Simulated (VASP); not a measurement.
# Ag in VASP: notebook

The runs below take Ag through single point, with LDA, PBE+D3(BJ).

Program: VASP 6.6.1. These are calculated values, not measurements. Logs are shortened: lines on timing, memory, paths and dates and some standing lists are left out, and cuts for length are marked.

## 1. The cell of the first run

The cell holds a molecule in a box, 1 atom: a = 10.500 Å, b = 11.000 Å, c = 11.500 Å, α = 90.00°, β = 90.00°, γ = 90.00°.

## 2. Single point, LDA, collinear spin

Input file INCAR:

```
SYSTEM = Ag
PREC     = Accurate       ! precision mode
ENCUT    = 400            ! plane-wave cutoff, eV
EDIFF    = 1E-6           ! SCF threshold, eV
ISMEAR   = 0              ! smearing method
SIGMA    = 0.005          ! smearing width, eV
LREAL    = .False.        ! projectors in reciprocal space
LASPH    = .True.         ! aspherical terms in the spheres
NELM     = 200            ! most SCF steps
ALGO     = Normal         ! electronic algorithm
ISIF     = 2              ! what is computed and relaxed
LWAVE    = .False.        ! write WAVECAR
LCHARG   = .False.        ! write CHGCAR
ISPIN    = 2              ! spin polarisation
MAGMOM   = 0.5            ! initial moments
LORBIT   = 11             ! projections on sites
LMAXMIX  = 4              ! l up to which the mixer works
GGA      = CA             ! functional
NBANDS   = 16             ! bands
GGA_COMPAT= .False.      
NELMDL   = -8
```

Input file KPOINTS:

```
Automatic mesh
0
Gamma
  1 1 1
  0 0 0
```

Input file POSCAR:

```
Ag
1.0
   10.5000000000      0.0000000000      0.0000000000
    0.0000000000     11.0000000000      0.0000000000
    0.0000000000      0.0000000000     11.5000000000
Ag
1
Direct
    0.5000000000      0.5045454500      0.5000000000
```

Potentials or basis: VASP PAW LDA potentials, release 64 (Ag).

Command:

```sh
$ cat potpaw_LDA.64/Ag/POTCAR > POTCAR
$ mpirun -np 1 vasp_gam > vasp.out
```

OUTCAR:

```text
SYSTEM = Ag
   PREC = Accurate
   ENCUT = 400
   EDIFF = 1E-6
   ISMEAR = 0
   LREAL = .False.
   LASPH = .True.
   NELM = 200
   ISIF = 2
   ISPIN = 2
   LORBIT = 11
   GGA = CA
   NELMDL = -8

 ion  position               nearest neighbor table
   1  0.500  0.505  0.500-

  LATTYP: Found a simple orthorhombic cell.
 ALAT       =    10.5000000000
 B/A-ratio  =     1.0476190476
 C/A-ratio  =     1.0952380952

  Lattice vectors:

 A1 = (  10.5000000000,   0.0000000000,   0.0000000000)
 A2 = (   0.0000000000,  11.0000000000,   0.0000000000)
 A3 = (   0.0000000000,   0.0000000000,  11.5000000000)

Analysis of symmetry for initial positions (statically):
=====================================================================
 Subroutine PRICEL returns:
 Original cell was already a primitive cell.

 Routine SETGRP: Setting up the symmetry group for a
 simple orthorhombic supercell.

 Subroutine GETGRP returns: Found  8 space group operations
 (whereof  4 operations were pure point group operations)
 out of a pool of  8 trial point group operations.

The static configuration has the point symmetry C_2v.
 The point group associated with its full space group is D_2h.

Analysis of symmetry for dynamics (positions and initial velocities):
=====================================================================
 Subroutine PRICEL returns:
 Original cell was already a primitive cell.

 Routine SETGRP: Setting up the symmetry group for a
 simple orthorhombic supercell.

 Subroutine GETGRP returns: Found  8 space group operations
 (whereof  4 operations were pure point group operations)
 out of a pool of  8 trial point group operations.

The dynamic configuration has the point symmetry C_2v.
 The point group associated with its full space group is D_2h.

Analysis of structural, dynamic, and magnetic symmetry:
=====================================================================
 Subroutine PRICEL returns:
 Original cell was already a primitive cell.

 Routine SETGRP: Setting up the symmetry group for a
 simple orthorhombic supercell.

 Subroutine GETGRP returns: Found  8 space group operations
 (whereof  4 operations were pure point group operations)
 out of a pool of  8 trial point group operations.

The overall configuration has the point symmetry C_2v.
 The point group associated with its full space group is D_2h.

 Subroutine INISYM returns: Found  8 space group operations
 (whereof  4 operations are pure point group operations),
 and found     1 'primitive' translations

----------------------------------------------------------------------------------------

                                     Primitive cell

  volume of cell :    1328.2500

  direct lattice vectors                    reciprocal lattice vectors
    10.500000000  0.000000000  0.000000000     0.095238095  0.000000000  0.000000000
     0.000000000 11.000000000  0.000000000     0.000000000  0.090909091  0.000000000
     0.000000000  0.000000000 11.500000000     0.000000000  0.000000000  0.086956522

  length of vectors
    10.500000000 11.000000000 11.500000000     0.095238095  0.090909091  0.086956522

  position of ions in fractional coordinates (direct lattice)
     0.500000000  0.504545450  0.500000000

  ion indices of the primitive-cell ions
   primitive index   ion index
                 1           1

----------------------------------------------------------------------------------------

 KPOINTS: Automatic mesh

Automatic generation of k-mesh.
 Grid dimensions read from file:
 generate k-points for:    1    1    1

 Generating k-lattice:

  Cartesian coordinates                     Fractional coordinates (reciprocal lattice)
     0.095238095  0.000000000  0.000000000     1.000000000  0.000000000  0.000000000
     0.000000000  0.090909091  0.000000000     0.000000000  1.000000000  0.000000000
     0.000000000  0.000000000  0.086956522     0.000000000  0.000000000  1.000000000

  Length of vectors
     0.095238095  0.090909091  0.086956522

  Shift w.r.t. Gamma in fractional coordinates (k-lattice)
     0.000000000  0.000000000  0.000000000

 Subroutine IBZKPT returns following result:
 ===========================================

 Found      1 irreducible k-points:

 Following reciprocal coordinates:
            Coordinates               Weight
  0.000000  0.000000  0.000000      1.000000
   k-points           NKPTS =      1   k-points in BZ     NKDIM =      1   number of bands    NBANDS=     16
   number of dos      NEDOS =    301   number of ions     NIONS =      1
   total plane-waves  NPLWV = 403200
   dimension x,y,z NGX =    70 NGY =   72 NGZ =   80
   dimension x,y,z NGXF=   140 NGYF=  144 NGZF=  160
   ions per type =               1
   NGX,Y,Z   is equivalent  to a cutoff of  11.08, 10.88, 11.56 a.u.
   NGXF,Y,Z  is equivalent  to a cutoff of  22.17, 21.76, 23.13 a.u.
 SYSTEM =  Ag
   PREC   = accura    normal or accurate (medium, high low for compatibility)
   ISTART =      0    job   : 0-new  1-cont  2-samecut
   ICHARG =      2    charge: 1-file 2-atom 10-const
   ISPIN  =      2    spin polarized calculation?
   LNONCOLLINEAR =      F non collinear calculations
   LSORBIT =      F    spin-orbit coupling
   LASPH  =      T    aspherical Exc in radial PAW
   ENCUT  =  400.0 eV  29.40 Ry    5.42 a.u.  17.12 17.94 18.75*2*pi/ulx,y,z
   NELM   =    200;   NELMIN=  2; NELMDL= -8     # of ELM steps
   EDIFF  = 0.1E-05   stopping-criterion for ELM
   LREAL  =      F    real-space projection
   EDIFFG = 0.1E-04   stopping-criterion for IOM
   NSW    =      0    number of steps for IOM
   IBRION =     -1    ionic relax: 0-MD 1-quasi-New 2-CG
   NFREE  =      0    steps in history (QN), initial steepest desc. (CG)
   ISIF   =      2    stress and relaxation
   ISYM   =      2    0-nonsym 1-usesym 2-fastsym
   POTIM  = 0.5000    time-step for ionic-motion
   TEBEG  =    0.0;   TEEND  =   0.0 temperature during run
   PSTRESS=    0.0 pullay stress
   NELECT =      11.0000    total number of electrons
   NUPDOWN=      -1.0000    fix difference up-down
   EMIN   =  10.00;   EMAX   =-10.00  energy-range for DOS
   EFERMI =   0.00;   METHOD = LEGACY
   ISMEAR =     0;   SIGMA  =   0.01  broadening in eV -4-tet -1-fermi 0-gaus
   EFERMI_NEDOS =   21; number of points for ismear=-14 and -15
   IALGO  =     38    algorithm
   IMIX   =      4    mixing-type and parameters
     AMIX     =   0.40;   BMIX     =  1.00
     AMIX_MAG =   1.60;   BMIX_MAG =  1.00
  volume/ion in A,a.u.               =    1328.25      8963.47
  Fermi-wavevector in a.u.,A,eV,Ry     =   0.331217  0.625909  1.492622  0.109705
  Thomas-Fermi vector in A             =   1.227185
   LORBIT       =     11    0 simple, 1 ext, 2 COOP (PROOUT), +10 PAW based schemes
   GGA     = CA    functional components
   LHFCALC =     F    Hartree Fock is set to
   AEXX    =    0.0000 exact exchange contribution
   IVDW    =     0    specifies the selected vdW correction
   LEPSILON=     F    determine dielectric tensor
   LRPA    =     F    only Hartree local field effects (RPA)
 spin polarized calculation
 Gauss-broadening in eV      SIGMA  =   0.01
  energy-cutoff  :      400.00
  volume of cell :     1328.25
 maximum number of plane-waves:     12033
 NGX is ok and might be reduce to    70

 number of electron      10.9999998 magnetization       0.9999822

 Free energy of the ion-electron system (eV)
  ---------------------------------------------------
  ext. energy  EPLUGINS =         0.00000000
  ---------------------------------------------------
  free energy    TOTEN  =        -0.15110627 eV

  energy without entropy =       -0.15110627  energy(sigma->0) =       -0.15110627

 E-fermi :  -4.7452     XC(G=0):  -0.7239

 val. band max:       -4.7807276148   @ k =   0.0000   0.0000   0.0000
 cond. band min:      -4.1721396558   @ k =   0.0000   0.0000   0.0000
 fundamental gap:      0.6085879590
 Fermi energy:        -4.7452312430

 spin component 1

 k-point     1 :       0.0000    0.0000    0.0000
  band No.  band energies     occupation
      1      -7.5538      1.00000
      2      -7.5538      1.00000
      3      -7.5538      1.00000
      4      -7.5538      1.00000
      5      -7.5538      1.00000
      6      -4.7807      1.00000
[... 8 lines left out ...]
     15       1.4515      0.00000
     16       1.5311      0.00000
 Fermi energy:        -4.7452312430

 spin component 2

 k-point     1 :       0.0000    0.0000    0.0000
  band No.  band energies     occupation
      1      -7.3802      1.00000
      2      -7.3802      1.00000
      3      -7.3802      1.00000
      4      -7.3802      1.00000
      5      -7.3802      1.00000
      6      -4.1721      0.00000
[... 8 lines left out ...]
     15       1.5082      0.00000
     16       1.6071      0.00000

------------------------ aborting loop because EDIFF is reached ----------------------------------------

  FORCE on cell =-STRESS in cart. coord.  units (eV):
  Direction    XX          YY          ZZ          XY          YZ          ZX
  --------------------------------------------------------------------------------------
  -------------------------------------------------------------------------------------
  Total       -0.0619197     -0.0593227     -0.0571192      0.0000000      0.0000000      0.0000000
  in kB       -0.0746895     -0.0715570     -0.0688991      0.0000000      0.0000000      0.0000000
  external PRESSURE =      -0.0717152 kB  Pullay stress =       0.0000000 kB

 VOLUME and BASIS-vectors are now :
 -----------------------------------------------------------------------------
  energy-cutoff  :      400.00
  volume of cell :     1328.25
      direct lattice vectors                 reciprocal lattice vectors
    10.500000000  0.000000000  0.000000000     0.095238095  0.000000000  0.000000000
     0.000000000 11.000000000  0.000000000     0.000000000  0.090909091  0.000000000
     0.000000000  0.000000000 11.500000000     0.000000000  0.000000000  0.086956522

 POSITION                                       TOTAL-FORCE (eV/Angst)
 -----------------------------------------------------------------------------------
      5.25000      5.55000      5.75000         0.000000      0.000000      0.000000
 -----------------------------------------------------------------------------------
    total drift:                                0.000000      0.000014     -0.000000

  FREE ENERGIE OF THE ION-ELECTRON SYSTEM (eV)
  ---------------------------------------------------
  free  energy   TOTEN  =        -0.1511062678 eV

  energy  without entropy=       -0.1511062678  energy(sigma->0) =       -0.15110627

 total charge

# of ion       s       p       d       tot
------------------------------------------
    1        0.375   0.000   9.331   9.706

 magnetization (x)

# of ion       s       p       d       tot
------------------------------------------
    1        0.375   0.000  -0.019   0.356
```

Wall time 52 s (1 thread of Intel Xeon 8481C, shared host); peak memory 0.59 GiB.

What came out:

```
Free energy                                           : -0.1511 eV
Gap between the frontier levels                       : 0.61 eV
Net moment                                            : 1.00 μB per cell
Site moments                                          : Ag +0.36 μB
Valence electrons inside the program's atomic spheres : Ag 9.71
```

Levels at points of the mesh, in eV from the valence-band top:
Spin up:
| k point | band 2 | band 3 | band 4 | band 5 | band 6 | band 7 | band 8 | band 9 | band 10 | band 11 |
| --- | --- | --- | --- | --- | --- | --- | --- | --- | --- | --- |
| (0.00, 0.00, 0.00) | -2.77 | -2.77 | -2.77 | -2.77 | 0.00 | 3.95 | 3.96 | 3.98 | 4.72 | 5.68 |
Spin down:
```tsv
k point	band 1	band 2	band 3	band 4	band 5	band 6	band 7	band 8	band 9	band 10
(0.00, 0.00, 0.00)	-2.60	-2.60	-2.60	-2.60	-2.60	0.61	4.41	4.43	4.45	4.77
```

## 3. Single point, PBE+D3(BJ), collinear spin

Input file INCAR:

```
SYSTEM = Ag
PREC = Accurate
ENCUT = 400
EDIFF = 1E-6
ISMEAR = 0
SIGMA = 0.005
LREAL = .False.
LASPH = .True.
NELM = 200
ALGO = Normal
ISIF = 2
LWAVE = .False.
LCHARG = .False.
ISPIN = 2
MAGMOM = 0.5
LORBIT = 11
LMAXMIX = 4
GGA = PE
IVDW = 12
NBANDS = 16
GGA_COMPAT = .False.
NELMDL = -8
```

Input file KPOINTS:

```
regular mesh
0
Gamma
  1 1 1
  0 0 0
```

POSCAR is that of step 2.

Potentials or basis: VASP PAW PBE potentials, release 64 (Ag).

Command:

```sh
$ cat potpaw_PBE.64/Ag/POTCAR > POTCAR
$ mpirun -np 1 vasp_gam > vasp.out
```

Run time: 3.8 min. Hardware: 1 thread of Intel Xeon 8481C, shared host; peak memory 1 GiB.

It converged, with:

```
Free energy                                           : -0.2001 eV
Gap between the frontier levels                       : 0.77 eV
Net moment                                            : 1.00 μB per cell
Site moments                                          : Ag +0.34 μB
Valence electrons inside the program's atomic spheres : Ag 9.71
Dispersion energy per atom                            : -0.001 eV
```

Levels at points of the mesh, in eV from the valence-band top:
Spin up:
| k point | band 2 | band 3 | band 4 | band 5 | band 6 | band 7 | band 8 | band 9 | band 10 | band 11 |
| --- | --- | --- | --- | --- | --- | --- | --- | --- | --- | --- |
| (0.00, 0.00, 0.00) | -2.77 | -2.77 | -2.77 | -2.77 | 0.00 | 3.79 | 3.80 | 3.82 | 4.37 | 5.29 |
Spin down:
| k point | band 1 | band 2 | band 3 | band 4 | band 5 | band 6 | band 7 | band 8 | band 9 | band 10 |
| --- | --- | --- | --- | --- | --- | --- | --- | --- | --- | --- |
| (0.00, 0.00, 0.00) | -2.56 | -2.56 | -2.56 | -2.56 | -2.56 | 0.77 | 4.53 | 4.55 | 4.58 | 4.77 |
